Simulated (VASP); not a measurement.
# Zn (P6_3/mmc) in VASP: a series of runs

Zn is run at these levels: LDA; tasks: single point, relaxation of cell and atoms.

Program: VASP 6.6.1. These are calculated values, not measurements. Logs are shortened: lines on timing, memory, paths and dates and some standing lists are left out, and cuts for length are marked.

## 1. The cell of the first run

The structure is hexagonal, space group P6_3/mmc (No. 194). Conventional cell: a = 2.666 Å, b = 2.666 Å, c = 9.904 Å, α = 90.00°, β = 90.00°, γ = 120.00°. Zn (site symmetry -3m) has 12 Zn at 2.67 to 2.92 Å within 3.5 Å. Zn (site symmetry -6m2) has 12 Zn at 2.67 to 2.92 Å within 3.5 Å.

## 2. Single point, LDA (15.24 Å³/atom)

INCAR reads:

```
SYSTEM = Zn
ALGO     = Normal         ! electronic algorithm
EDIFF    = 1E-6           ! SCF threshold, eV
ENCUT    = 520            ! plane-wave cutoff, eV
ISIF     = 2              ! what is computed and relaxed
ISMEAR   = -1             ! smearing method
LASPH    = .True.         ! aspherical terms in the spheres
LCHARG   = .False.        ! write CHGCAR
LREAL    = .False.        ! projectors in reciprocal space
LWAVE    = .False.        ! write WAVECAR
NBANDS   = 32             ! bands
NELM     = 80             ! most SCF steps
PREC     = Accurate       ! precision mode
SIGMA    = 0.1            ! smearing width, eV
```

KPOINTS reads:

```
k-points
0
Gamma
  16 16 4
  0 0 0
```

POSCAR reads:

```
Zn
1.0
    2.6657734253      0.0000000000      0.0000000000
   -1.3328867126      2.3086275071      0.0000000000
    0.0000000000      0.0000000000      9.9041547882
Zn
4
Direct
    0.0000000000      1.0000000000      0.0000000000
    0.0000000000      0.0000000000      0.5000000000
    0.3333333333      0.6666666667      0.2500000000
    0.6666666667      0.3333333333      0.7500000000
```

Potentials or basis: VASP PAW LDA potentials, release 64 (Zn).

Launch:

```console
cat potpaw_LDA.64/Zn/POTCAR > POTCAR
mpirun -np 1 vasp_std > vasp.out
```

OUTCAR:

```text
SYSTEM = Zn
   EDIFF = 1E-6
   ENCUT = 520
   ISIF = 2
   ISMEAR = -1
   LASPH = .True.
   LREAL = .False.
   NELM = 80
   PREC = Accurate

 ion  position               nearest neighbor table
   1  0.000  0.000  0.000-   3 2.92   4 2.92   4 2.92   3 2.92   4 2.92   3 2.92
   2  0.000  0.000  0.500-   3 2.92   4 2.92   4 2.92   3 2.92   4 2.92   3 2.92
   3  0.333  0.667  0.250-   1 2.92   2 2.92   1 2.92   2 2.92   1 2.92   2 2.92
   4  0.667  0.333  0.750-   1 2.92   2 2.92   1 2.92   2 2.92   1 2.92   2 2.92

  LATTYP: Found a hexagonal cell.
 ALAT       =     2.6657734253
 C/A-ratio  =     3.7153025438

  Lattice vectors:

 A1 = (   2.6657734253,   0.0000000000,   0.0000000000)
 A2 = (  -1.3328867126,   2.3086275071,   0.0000000000)
 A3 = (   0.0000000000,   0.0000000000,   9.9041547882)

Analysis of symmetry for initial positions (statically):
=====================================================================
 Subroutine PRICEL returns:
 Original cell was already a primitive cell.

 Routine SETGRP: Setting up the symmetry group for a
 hexagonal supercell.

 Subroutine GETGRP returns: Found 24 space group operations
 (whereof 12 operations were pure point group operations)
 out of a pool of 24 trial point group operations.

The static configuration has the point symmetry D_3d.
 The point group associated with its full space group is D_6h.

Analysis of symmetry for dynamics (positions and initial velocities):
=====================================================================
 Subroutine PRICEL returns:
 Original cell was already a primitive cell.

 Routine SETGRP: Setting up the symmetry group for a
 hexagonal supercell.

 Subroutine GETGRP returns: Found 24 space group operations
 (whereof 12 operations were pure point group operations)
 out of a pool of 24 trial point group operations.

The dynamic configuration has the point symmetry D_3d.
 The point group associated with its full space group is D_6h.

 Subroutine INISYM returns: Found 24 space group operations
 (whereof 12 operations are pure point group operations),
 and found     1 'primitive' translations

----------------------------------------------------------------------------------------

                                     Primitive cell

  volume of cell :      60.9529

  direct lattice vectors                    reciprocal lattice vectors
[... 90 lines left out ...]
   NELM   =     80;   NELMIN=  2; NELMDL= -5     # of ELM steps
   EDIFF  = 0.1E-05   stopping-criterion for ELM
   LREAL  =      F    real-space projection
   EDIFFG = 0.1E-04   stopping-criterion for IOM
   NSW    =      0    number of steps for IOM
   IBRION =     -1    ionic relax: 0-MD 1-quasi-New 2-CG
   NFREE  =      0    steps in history (QN), initial steepest desc. (CG)
   ISIF   =      2    stress and relaxation
   ISYM   =      2    0-nonsym 1-usesym 2-fastsym
   POTIM  = 0.5000    time-step for ionic-motion
   TEBEG  =    0.0;   TEEND  =   0.0 temperature during run
   PSTRESS=    0.0 pullay stress
   NELECT =      48.0000    total number of electrons
   NUPDOWN=      -1.0000    fix difference up-down
   EMIN   =  10.00;   EMAX   =-10.00  energy-range for DOS
   EFERMI =   0.00;   METHOD = LEGACY
   ISMEAR =    -1;   SIGMA  =   0.10  broadening in eV -4-tet -1-fermi 0-gaus
   EFERMI_NEDOS =   21; number of points for ismear=-14 and -15
   IALGO  =     38    algorithm
   IMIX   =      4    mixing-type and parameters
     AMIX     =   0.40;   BMIX     =  1.00
     AMIX_MAG =   1.60;   BMIX_MAG =  1.00
  volume/ion in A,a.u.               =      15.24       102.83
  Fermi-wavevector in a.u.,A,eV,Ry     =   1.511786  2.856862 31.096085  2.285498
  Thomas-Fermi vector in A             =   2.621797
   LORBIT       =      0    0 simple, 1 ext, 2 COOP (PROOUT), +10 PAW based schemes
   GGA     = CA    functional components
   LHFCALC =     F    Hartree Fock is set to
   AEXX    =    0.0000 exact exchange contribution
   IVDW    =     0    specifies the selected vdW correction
   LEPSILON=     F    determine dielectric tensor
   LRPA    =     F    only Hartree local field effects (RPA)
 non-spin polarized calculation
  energy-cutoff  :      520.00
  volume of cell :       60.95
 maximum number of plane-waves:      1675
 NGX is ok and might be reduce to    20

 number of electron      48.0000020 magnetization

 Free energy of the ion-electron system (eV)
  ---------------------------------------------------
  ext. energy  EPLUGINS =         0.00000000
  ---------------------------------------------------
  free energy    TOTEN  =        -7.32067389 eV

  energy without entropy =       -7.29618752  energy(sigma->0) =       -7.30843070

 E-fermi :   2.8585     XC(G=0): -11.8755

 val. band max:        2.8281026278   @ k =   0.3125   0.0000   0.0000
 cond. band min:       2.9006135700   @ k =   0.3750   0.2500   0.0000
 fundamental gap:      0.0725109423
 Fermi energy:         2.8584521460

 k-point     1 :       0.0000    0.0000    0.0000
  band No.  band energies     occupation
      1      -7.5250      2.00000
      2      -6.2805      2.00000
      3      -6.2789      2.00000
      4      -5.7999      2.00000
      5      -5.1162      2.00000
      6      -4.8950      2.00000
[... 829 lines left out ...]
     31       9.8524      0.00000
     32      11.0721      0.00000

 [... further k-points ...]

------------------------ aborting loop because EDIFF is reached ----------------------------------------

  FORCE on cell =-STRESS in cart. coord.  units (eV):
  Direction    XX          YY          ZZ          XY          YZ          ZX
  --------------------------------------------------------------------------------------
  -------------------------------------------------------------------------------------
  Total       -3.3379743     -3.3379743     -2.5639630     -0.0000000      0.0000000      0.0000000
  in kB      -87.7402877    -87.7402877    -67.3950207     -0.0000000      0.0000000      0.0000000
  external PRESSURE =     -80.9585320 kB  Pullay stress =       0.0000000 kB

 VOLUME and BASIS-vectors are now :
 -----------------------------------------------------------------------------
  energy-cutoff  :      520.00
  volume of cell :       60.95
      direct lattice vectors                 reciprocal lattice vectors
     2.665773425  0.000000000  0.000000000     0.375125654  0.216578897  0.000000000
    -1.332886713  2.308627507  0.000000000     0.000000000  0.433157795  0.000000000
     0.000000000  0.000000000  9.904154788     0.000000000  0.000000000  0.100967727

 POSITION                                       TOTAL-FORCE (eV/Angst)
 -----------------------------------------------------------------------------------
      0.00000      0.00000      0.00000         0.000000      0.000000     -0.000000
      0.00000      0.00000      4.95208         0.000000      0.000000     -0.000000
     -0.00000      1.53909      2.47604         0.000000     -0.000000     -0.000000
      1.33289      0.76954      7.42812        -0.000000      0.000000      0.000000
 -----------------------------------------------------------------------------------
    total drift:                                0.000000     -0.000000      0.000000

  FREE ENERGIE OF THE ION-ELECTRON SYSTEM (eV)
  ---------------------------------------------------
  free  energy   TOTEN  =        -7.3206738876 eV

  energy  without entropy=       -7.2961875170  energy(sigma->0) =       -7.30843070
```

Run time: 54 s. Hardware: 1 thread of Intel Xeon 6975P-C (Granite Rapids), shared host; peak memory 0.23 GiB.

Results:

- Free energy: -7.3207 eV
- Pressure: -8.1 GPa
- Band gap on the k mesh: zero (bands 24 and 25 overlap by 4.34 eV)

Levels at points of the mesh, in eV from the Fermi level:
```
           k point  band 20  band 21  band 22  band 23  band 24  band 25  band 26  band 27  band 28  band 29
(0.00, 0.00, 0.00)    -7.25    -7.25    -7.15    -7.15    -3.59    -3.10     4.56     4.56    13.49    17.29
(0.50, 0.00, 0.00)    -6.96    -2.75    -2.40    -1.80    -1.60    -0.09    -0.05     2.92     3.66     4.02
(0.00, 0.00, 0.50)    -7.18    -7.18    -7.18    -6.11    -6.11     0.26     0.26     9.45     9.45    17.63
(0.50, 0.00, 0.50)    -6.96    -2.53    -2.53    -1.92    -1.92     0.67     0.67     1.79     1.79     6.56
```

Caveat: the cell stands under tension.

## 3. Single point, LDA

This run uses another cell than the first one, of 13.61 Å³/atom.

INCAR reads:

```
PREC = Accurate
ENCUT = 520
EDIFF = 1E-7
ISMEAR = -1
SIGMA = 0.1
LREAL = False
LASPH = True
NELM = 60
ALGO = Normal
ISIF = 2
LWAVE = False
LCHARG = False
NBANDS = 32
```

KPOINTS reads:

```
Automatic mesh
0
Gamma
  18 18 5
```

POSCAR reads:

```
Zn
1.0
    2.5669489199      0.0000000000      0.0000000000
   -1.2834744599      2.2230429749      0.0000000000
    0.0000000000      0.0000000000      9.5369918520
Zn
4
Direct
    0.0000000000      1.0000000000      0.0000000000
    0.0000000000      0.0000000000      0.5000000000
    0.3333333333      0.6666666667      0.2500000000
    0.6666666667      0.3333333333      0.7500000000
```

Potentials or basis: VASP PAW LDA potentials, release 64 (Zn).

Launch:

```console
cat potpaw_LDA.64/Zn/POTCAR > POTCAR
mpirun -np 1 vasp_std > vasp.out
```

Wall time 69 s (1 thread of Intel Xeon 6975P-C (Granite Rapids), shared host); peak memory 0.24 GiB.

The run converged. Its results:

| Item | Value |
| --- | --- |
| Free energy | -7.4806 eV |
| Pressure | 0.7 GPa |
| Band gap on the k mesh | zero (bands 24 and 25 overlap by 4.78 eV) |

Stress tensor (GPa, compression positive):
```
-0.01  0.00  0.00
 0.00 -0.01  0.00
 0.00  0.00  2.15
```

Levels at points of the mesh, in eV from the Fermi level:
```
           k point  band 20  band 21  band 22  band 23  band 24  band 25  band 26  band 27  band 28  band 29
(0.00, 0.00, 0.00)    -7.51    -7.51    -7.39    -7.39    -4.24    -3.05     4.88     4.88    14.50    18.46
(0.50, 0.00, 0.00)    -7.16    -3.19    -2.65    -2.23    -1.86     0.08     0.16     3.27     4.14     4.26
```

## 4. Relaxation of cell and atoms, LDA

INCAR reads:

```
SYSTEM = Zn
PREC = Accurate
ENCUT = 600
EDIFF = 1E-6
ISMEAR = -1
SIGMA = 0.1
LREAL = .False.
LASPH = .True.
NELM = 80
ALGO = Normal
ISIF = 3
LWAVE = .False.
LCHARG = .False.
GGA = CA
IBRION = 2
NSW = 80
EDIFFG = -0.01
```

KPOINTS reads:

```
Automatic mesh
0
Gamma
  13 13 4
  0 0 0
```

POSCAR reads:

```
Zn
1.0
    2.7811174557      0.0000000000      0.0000000000
   -1.3905587278      2.4085183675      0.0000000000
    0.0000000000      0.0000000000      9.0831296103
Zn
4
Direct
    0.0000000000      0.0000000000      0.0000000000
    0.0000000000      0.0000000000      0.5000000000
    0.3333333333      0.6666666667      0.2500000000
    0.6666666667      0.3333333333      0.7500000000
```

Launch:

```console
cat potpaw_LDA.64/Zn/POTCAR > POTCAR
mpirun -np 1 vasp_std > vasp.out
```

Wall time 8.1 min (1 thread of Intel Xeon 6975P-C (Granite Rapids), shared host); peak memory 0.26 GiB.

The run converged. Its results:

```yaml
Free_energy: -7.5044 eV
Relaxed_volume: 13.69 Å³/atom
Relaxed_cell: a = 2.573 Å, b = 2.573 Å, c = 9.549 Å, α = 90.00°, β = 90.00°, γ = 120.00°
Space_group_after_relaxing_to_0.1_Å: P6_3/mmc (No. 194)
Energy_gained_by_relaxing: 74.1 meV/atom
Ionic_steps: 20
Pressure_after_relaxing: 0.1 GPa
Band_gap_on_the_k_mesh: zero (bands 24 and 25 overlap by 4.14 eV)
```

Step by step:
```csv
step,energy change (eV),largest force (eV/Å),pressure (GPa),volume (Å³)
1,0.0000,0.0000,-8.35,60.84
2,-0.2017,0.0000,0.23,54.13
3,-0.2016,0.0000,-0.03,54.20
4,-0.2083,0.0000,0.01,54.16
5,-0.2385,0.0000,0.29,54.03
6,-0.2864,0.0000,1.62,53.68
7,-0.1098,0.0000,8.89,52.62
8,-0.2884,0.0000,1.92,53.57
9,-0.2920,0.0000,1.64,53.94
10,-0.2928,0.0000,1.50,54.11
11,-0.2925,0.0000,0.99,54.44
12,-0.2929,0.0000,1.15,54.25
13,-0.2952,0.0000,0.58,54.50
14,-0.2960,0.0000,0.02,54.69
15,-0.2961,0.0000,0.11,54.74
16,-0.2962,0.0000,-0.25,54.85
17,-0.2962,0.0000,-0.03,54.80
18,-0.2962,0.0000,-0.06,54.81
19,-0.2962,0.0000,-0.10,54.80
20,-0.2962,0.0000,0.06,54.76
```

Final structure:
```yaml
crystal:
  lattice:
    - [2.57330, 0.00000, 0.00000]
    - [-1.28665, 2.22854, 0.00000]
    - [0.00000, 0.00000, 9.54911]
  atoms:
    - { symbol: Zn, position: [0.00000, 0.00000, 0.00000] }
    - { symbol: Zn, position: [0.00000, 0.00000, 0.50000] }
    - { symbol: Zn, position: [0.33333, 0.66667, 0.25000] }
    - { symbol: Zn, position: [0.66667, 0.33333, 0.75000] }
```

Levels at points of the mesh, in eV from the Fermi level:
| k point | band 21 | band 22 | band 23 | band 24 | band 25 | band 26 | band 27 | band 28 |
| --- | --- | --- | --- | --- | --- | --- | --- | --- |
| (0.00, 0.00, 0.00) | -7.39 | -7.27 | -7.27 | -4.09 | -2.93 | 4.99 | 4.99 | 14.60 |
| (0.00, 0.00, 0.50) | -7.30 | -7.30 | -6.50 | -6.50 | 0.39 | 0.39 | 10.23 | 10.23 |

## 5. The runs side by side

| task | cell | k mesh | cutoff (eV) | gap on the mesh (eV) | pressure (GPa) |
| --- | --- | --- | --- | --- | --- |
| single point | a = 2.666, b = 2.666, c = 9.904 Å, angles 90.0, 90.0, 120.0°, 4 atoms | 16 × 16 × 4 | 520 | none | -8.1 |
| single point | a = 2.567, b = 2.567, c = 9.537 Å, angles 90.0, 90.0, 120.0°, 4 atoms | 18 × 18 × 5 | 520 | none | 0.7 |
| relaxation of cell and atoms | relaxed from a = 2.781, b = 2.781, c = 9.083 Å, angles 90.0, 90.0, 120.0°, 4 atoms | 13 × 13 × 4 | 600 | none | 0.1 |

Alike in all rows: level LDA; potentials or basis VASP PAW LDA potentials, release 64 (Zn); no spin polarisation; smearing fermi-dirac 0.1 eV.

Caveats: the cell stands under tension (at least some runs).

Total energies depend on the potentials used, so only differences within one code and one set of settings carry meaning.

The gap in the log of VASP goes by the Fermi energy; the results here count the filled bands.